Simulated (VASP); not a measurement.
# ZrTiS2 (P4/mmm) in VASP: notebook

The runs below take ZrTiS2 through relaxation of cell and atoms, with PBE.

Everything below comes from runs of VASP 6.6.1. Logs are shortened: lines on timing, memory, paths and dates and some standing lists are left out, and cuts for length are marked.

### Step 1. The cell of the first run

The structure is tetragonal, space group P4/mmm (No. 123). Conventional cell: a = 4.443 Å, b = 4.443 Å, c = 3.181 Å, α = 90.00°, β = 90.00°, γ = 90.00°. Within 3.6 Å of Zr (site symmetry 4/mmm) lie 8 S at 2.73 Å and 4 Ti at 3.14 Å and 2 Zr at 3.18 Å. Within 3.6 Å of Ti (site symmetry 4/mmm) lie 8 S at 2.73 Å and 4 Zr at 3.14 Å and 2 Ti at 3.18 Å. S (site symmetry mmm) has 4 Zr at 2.73 Å and 4 Ti at 2.73 Å and 6 S at 3.14 to 3.18 Å within 3.6 Å.

The cell was generated, and may not be a known phase.

### Step 2. Relaxation of cell and atoms, PBE, collinear spin

Input file INCAR:

```
  ALGO = Normal
  EDIFF = 1E-7
  EDIFFG = -0.04
  ENCUT = 500
  GGA = PE
  GGA_COMPAT = F
  IBRION = 2
  ISIF = 3
  ISMEAR = 0
  ISPIN = 2
  LASPH = T
  LCHARG = F
  LMAXMIX = 4
  LORBIT = 11
  LREAL = F
  LWAVE = F
  MAGMOM = 0 0.29 0 0
  NELM = 200
  NELMIN = 4
  NSW = 90
  PREC = Accurate
  SIGMA = 0.1
```

Input file KPOINTS:

```
k-points
0
Gamma
  4 4 6
```

Input file POSCAR:

```
ZrTiS2
1.0
    4.4429792097      0.0000000000      0.0000000000
    0.0000000000      4.4429792097      0.0000000000
    0.0000000000      0.0000000000      3.1809920812
Zr Ti S
1 1 2
Direct
    0.0000000000      0.0000000000      0.0000000000
    0.5000000000      0.5000000000      0.0000000000
    0.5000000000      0.0000000000      0.5000000000
    0.0000000000      0.5000000000      0.5000000000
```

Potentials or basis: VASP PAW PBE potentials, release 64 (Zr_sv, Ti_sv, S).

Launch:

```console
> cat potpaw_PBE.64/Zr_sv/POTCAR potpaw_PBE.64/Ti_sv/POTCAR potpaw_PBE.64/S/POTCAR > POTCAR
> mpirun -np 1 vasp_std > vasp.out
```

OUTCAR:

```text
EDIFF = 1E-7
   EDIFFG = -0.04
   ENCUT = 500
   GGA = PE
   IBRION = 2
   ISIF = 3
   ISMEAR = 0
   ISPIN = 2
   LASPH = T
   LORBIT = 11
   LREAL = F
   NELM = 200
   NELMIN = 4
   NSW = 90
   PREC = Accurate

 ion  position               nearest neighbor table
   1  0.000  0.000  0.000-   3 2.73   4 2.73   3 2.73   4 2.73   4 2.73   4 2.73   3 2.73   3 2.73
                             2 3.14   2 3.14   2 3.14   2 3.14
   2  0.500  0.500  0.000-   3 2.73   4 2.73   3 2.73   4 2.73   3 2.73   3 2.73   4 2.73   4 2.73
                             1 3.14   1 3.14   1 3.14   1 3.14
   3  0.500  0.000  0.500-   1 2.73   2 2.73   1 2.73   2 2.73   2 2.73   2 2.73   1 2.73   1 2.73

   4  0.000  0.500  0.500-   1 2.73   2 2.73   1 2.73   2 2.73   1 2.73   1 2.73   2 2.73   2 2.73

  LATTYP: Found a simple tetragonal cell.
 ALAT       =     4.4429792097
 C/A-ratio  =     0.7159592542

  Lattice vectors:

 A1 = (   4.4429792097,   0.0000000000,   0.0000000000)
 A2 = (   0.0000000000,   4.4429792097,   0.0000000000)
 A3 = (   0.0000000000,   0.0000000000,   3.1809920812)

Analysis of symmetry for initial positions (statically):
=====================================================================
 Subroutine PRICEL returns:
 Original cell was already a primitive cell.

 Routine SETGRP: Setting up the symmetry group for a
 simple tetragonal supercell.

 Subroutine GETGRP returns: Found 16 space group operations
 (whereof 16 operations were pure point group operations)
 out of a pool of 16 trial point group operations.

The static configuration has the point symmetry D_4h.

Analysis of symmetry for dynamics (positions and initial velocities):
=====================================================================
 Subroutine PRICEL returns:
 Original cell was already a primitive cell.

 Routine SETGRP: Setting up the symmetry group for a
 simple tetragonal supercell.

 Subroutine GETGRP returns: Found 16 space group operations
 (whereof 16 operations were pure point group operations)
 out of a pool of 16 trial point group operations.

The dynamic configuration has the point symmetry D_4h.

Analysis of structural, dynamic, and magnetic symmetry:
=====================================================================
 Subroutine PRICEL returns:
 Original cell was already a primitive cell.

 Routine SETGRP: Setting up the symmetry group for a
 simple tetragonal supercell.
[... 121 lines left out ...]
   EMIN   =  10.00;   EMAX   =-10.00  energy-range for DOS
   EFERMI =   0.00;   METHOD = LEGACY
   ISMEAR =     0;   SIGMA  =   0.10  broadening in eV -4-tet -1-fermi 0-gaus
   EFERMI_NEDOS =   21; number of points for ismear=-14 and -15
   IALGO  =     38    algorithm
   IMIX   =      4    mixing-type and parameters
     AMIX     =   0.40;   BMIX     =  1.00
     AMIX_MAG =   1.60;   BMIX_MAG =  1.00
  volume/ion in A,a.u.               =      15.70       105.94
  Fermi-wavevector in a.u.,A,eV,Ry     =   1.359999  2.570026 25.165302  1.849597
  Thomas-Fermi vector in A             =   2.486699
   LORBIT       =     11    0 simple, 1 ext, 2 COOP (PROOUT), +10 PAW based schemes
   GGA     = PE    functional components
   LHFCALC =     F    Hartree Fock is set to
   AEXX    =    0.0000 exact exchange contribution
   IVDW    =     0    specifies the selected vdW correction
   LEPSILON=     F    determine dielectric tensor
   LRPA    =     F    only Hartree local field effects (RPA)
 conjugate gradient relaxation of ions
 spin polarized calculation
 Gauss-broadening in eV      SIGMA  =   0.10
  energy-cutoff  :      500.00
  volume of cell :       62.79
 maximum number of plane-waves:      1660
   NGX = 17   NGY = 17   NGZ = 11

--------------------------------------- Ionic step        1  -------------------------------------------

 number of electron      35.9999997 magnetization      -0.0000087

 number of electron      35.9999997 magnetization       0.0000098

 Free energy of the ion-electron system (eV)
  ---------------------------------------------------
  ext. energy  EPLUGINS =         0.00000000
  ---------------------------------------------------
  free energy    TOTEN  =       -29.45486730 eV

  energy without entropy =      -29.45057846  energy(sigma->0) =      -29.45272288

------------------------ aborting loop because EDIFF is reached ----------------------------------------

  FORCE on cell =-STRESS in cart. coord.  units (eV):
  Direction    XX          YY          ZZ          XY          YZ          ZX
  --------------------------------------------------------------------------------------
  -------------------------------------------------------------------------------------
  Total        0.0726641      0.0726641     -1.1868811      0.0000000      0.0000000      0.0000000
  in kB        1.8540405      1.8540405    -30.2835407      0.0000000      0.0000000      0.0000000
  external PRESSURE =      -8.8584866 kB  Pullay stress =       0.0000000 kB
[... 67 lines left out ...]
 number of electron      35.9999999 magnetization      -0.0000101

 number of electron      35.9999999 magnetization       0.0000003

 Free energy of the ion-electron system (eV)
  ---------------------------------------------------
  ext. energy  EPLUGINS =         0.00000000
  ---------------------------------------------------
  free energy    TOTEN  =       -29.46031619 eV

  energy without entropy =      -29.45600862  energy(sigma->0) =      -29.45816240

 E-fermi :  10.9792     XC(G=0): -11.8645

 val. band max:       10.9430970808   @ k =   0.5000   0.0000   0.3333
 cond. band min:      11.1416233110   @ k =   0.2500   0.2500   0.0000
 fundamental gap:      0.1985262302
 Fermi energy:        10.9792134761

 spin component 1

 k-point     1 :       0.0000    0.0000    0.0000
  band No.  band energies     occupation
      1     -46.4673      1.00000
      2     -38.3462      1.00000
      3     -22.7457      1.00000
      4     -22.7457      1.00000
      5     -22.6822      1.00000
      6     -16.4748      1.00000
[... 589 lines left out ...]
     21      11.2587      0.00004
     22      11.5062      0.00000
 Fermi energy:        10.9792134761

 spin component 2

 k-point     1 :       0.0000    0.0000    0.0000
  band No.  band energies     occupation
      1     -46.4673      1.00000
      2     -38.3462      1.00000
      3     -22.7457      1.00000
      4     -22.7457      1.00000
      5     -22.6822      1.00000
      6     -16.4748      1.00000
[... 620 lines left out ...]
  FREE ENERGIE OF THE ION-ELECTRON SYSTEM (eV)
  ---------------------------------------------------
  free  energy   TOTEN  =       -29.4603161895 eV

  energy  without entropy=      -29.4560086165  energy(sigma->0) =      -29.45816240

 reached required accuracy - stopping structural energy minimisation

 total charge

# of ion       s       p       d       tot
------------------------------------------
    1        2.149   5.972   1.751   9.872
    2        2.146   6.078   1.965  10.189
    3        1.322   2.421   0.000   3.742
    4        1.322   2.421   0.000   3.742
--------------------------------------------------
tot          6.938  16.891   3.716  27.545

 magnetization (x)

# of ion       s       p       d       tot
------------------------------------------
    1        0.000   0.000  -0.000   0.000
    2       -0.000  -0.000   0.000   0.000
    3       -0.000  -0.000   0.000  -0.000
    4       -0.000  -0.000   0.000  -0.000
--------------------------------------------------
tot          0.000  -0.000   0.000   0.000
```

It took 1.8 min on 1 thread of Oxide Virtual Turin-like, shared host; peak memory 0.18 GiB.

Results:

- Free energy: -29.4603 eV
- Relaxed volume: 15.57 Å³/atom
- Relaxed cell: a = 4.445 Å, b = 4.445 Å, c = 3.152 Å, α = 90.00°, β = 90.00°, γ = 90.00°
- Space group after relaxing (to 0.1 Å): P4/mmm (No. 123)
- Energy gained by relaxing: 1.4 meV/atom
- Ionic steps: 3
- Pressure after relaxing: 0.2 GPa
- Band gap on the k mesh: zero (filled and empty bands overlap)
- Net moment: 0.00 μB per cell
- Valence electrons inside the program's atomic spheres: Zr 9.87; Ti 10.19; S 3.74

The path:
```tsv
step	energy change (eV)	largest force (eV/Å)	pressure (GPa)	volume (Å³)
1	0.0000	0.0000	-0.89	62.79
2	-0.0035	0.0000	0.87	62.00
3	-0.0054	0.0000	0.20	62.30
```

Final structure:
```
CELL_PARAMETERS angstrom
4.44543 0.00000 0.00000
0.00000 4.44543 0.00000
0.00000 0.00000 3.15233
ATOMIC_POSITIONS crystal
Zr 0.00000 0.00000 0.00000
Ti 0.50000 0.50000 0.00000
S 0.50000 0.00000 0.50000
S 0.00000 0.50000 0.50000
```

Levels at points of the mesh, in eV from the Fermi level:
Spin up:
```csv
k point,band 16,band 17,band 18,band 19,band 20,band 21
"(0.00, 0.00, 0.00)",-2.43,-2.39,-1.86,-1.39,0.26,0.26
"(0.50, 0.00, 0.00)",-2.66,-1.24,-0.79,0.71,0.79,1.21
"(0.50, 0.50, 0.00)",-3.07,-1.42,-1.12,2.00,2.00,2.33
"(0.00, 0.00, 0.50)",-3.33,-1.25,2.05,2.06,3.01,3.07
"(0.50, 0.00, 0.50)",-3.87,-0.23,-0.08,-0.05,0.30,0.63
"(0.50, 0.50, 0.50)",-1.82,-1.57,-1.15,0.18,0.28,0.28
```
Spin down:
| k point | band 16 | band 17 | band 18 | band 19 | band 20 | band 21 |
| --- | --- | --- | --- | --- | --- | --- |
| (0.00, 0.00, 0.00) | -2.43 | -2.39 | -1.86 | -1.39 | 0.26 | 0.26 |
| (0.50, 0.00, 0.00) | -2.66 | -1.24 | -0.79 | 0.71 | 0.79 | 1.21 |
| (0.50, 0.50, 0.00) | -3.07 | -1.42 | -1.12 | 2.00 | 2.00 | 2.33 |
| (0.00, 0.00, 0.50) | -3.33 | -1.25 | 2.05 | 2.06 | 3.01 | 3.07 |
| (0.50, 0.00, 0.50) | -3.87 | -0.23 | -0.08 | -0.05 | 0.30 | 0.63 |
| (0.50, 0.50, 0.50) | -1.82 | -1.57 | -1.15 | 0.18 | 0.28 | 0.28 |

### Step 3. Relaxation of cell and atoms, PBE

This run uses another cell than the first one, of 15.63 Å³/atom.

Input file INCAR:

```
SYSTEM = ZrTiS2
PREC = Accurate
ENCUT = 500
EDIFF = 1E-7
ISMEAR = 0
SIGMA = 0.1
LREAL = .False.
LASPH = .True.
NELM = 120
ALGO = Normal
ISIF = 3
LWAVE = .False.
LCHARG = .False.
GGA = PE
IBRION = 2
NSW = 100
EDIFFG = -0.01
GGA_COMPAT = .False.
NELMIN = 4
```

Input file KPOINTS:

```
Automatic mesh
0
Gamma
  10 10 14
  0 0 0
```

Input file POSCAR:

```
ZrTiS2
1.0
    4.4508334701      0.0000000000      0.0000000000
    0.0000000000      4.4508334701      0.0000000000
    0.0000000000      0.0000000000      3.1553386482
Zr Ti S
1 1 2
Direct
    0.0000000000      0.0000000000      0.0000000000
    0.5000000000      0.5000000000      0.0000000000
    0.5000000000      0.0000000000      0.5000000000
    0.0000000000      0.5000000000      0.5000000000
```

Potentials or basis: VASP PAW PBE potentials, release 64 (Zr_sv, Ti_sv, S).

Launch:

```console
> cat potpaw_PBE.64/Zr_sv/POTCAR potpaw_PBE.64/Ti_sv/POTCAR potpaw_PBE.64/S/POTCAR > POTCAR
> mpirun -np 1 vasp_std > vasp.out
```

Run time: 4.1 min. Hardware: 1 thread of Oxide Virtual Turin-like, shared host; peak memory 0.32 GiB.

It converged, with:

```
Free energy                           : -29.4404 eV
Relaxed volume                        : 15.60 Å³/atom
Relaxed cell                          : a = 4.446 Å, b = 4.446 Å, c = 3.158 Å, α = 90.00°, β = 90.00°, γ = 90.00°
Space group after relaxing (to 0.1 Å) : P4/mmm (No. 123)
Energy gained by relaxing             : 0.1 meV/atom
Ionic steps                           : 3
Pressure after relaxing               : 0.0 GPa
Band gap on the k mesh                : zero (bands 18 and 19 overlap by 3.70 eV)
```

The path:
```tsv
step	energy change (eV)	largest force (eV/Å)	pressure (GPa)	volume (Å³)
1	0.0000	0.0000	-0.17	62.51
2	-0.0001	0.0000	0.16	62.36
3	-0.0002	0.0000	0.04	62.41
```

Final structure:
```
CELL_PARAMETERS angstrom
4.44577 0.00000 0.00000
0.00000 4.44577 0.00000
0.00000 0.00000 3.15762
ATOMIC_POSITIONS crystal
Zr 0.00000 0.00000 0.00000
Ti 0.50000 0.50000 0.00000
S 0.50000 0.00000 0.50000
S 0.00000 0.50000 0.50000
```

Levels at points of the mesh, in eV from the Fermi level:
```csv
k point,band 14,band 15,band 16,band 17,band 18,band 19,band 20,band 21,band 22
"(0.00, 0.00, 0.00)",-2.58,-2.52,-2.52,-2.48,-1.92,-1.51,0.17,0.17,0.80
"(0.50, 0.00, 0.00)",-4.92,-3.07,-2.77,-1.33,-0.85,0.64,0.71,1.12,1.39
"(0.50, 0.50, 0.00)",-3.52,-3.52,-3.14,-1.50,-1.18,1.92,1.92,2.25,2.96
"(0.00, 0.00, 0.50)",-7.10,-3.41,-3.41,-1.34,1.97,1.98,2.92,2.97,2.97
"(0.50, 0.00, 0.50)",-5.33,-4.13,-3.97,-0.34,-0.16,-0.13,0.20,0.57,1.00
"(0.50, 0.50, 0.50)",-5.84,-2.49,-1.91,-1.67,-1.24,0.10,0.21,0.21,0.42
```

The gap in the log of VASP goes by the Fermi energy; the results here count the filled bands.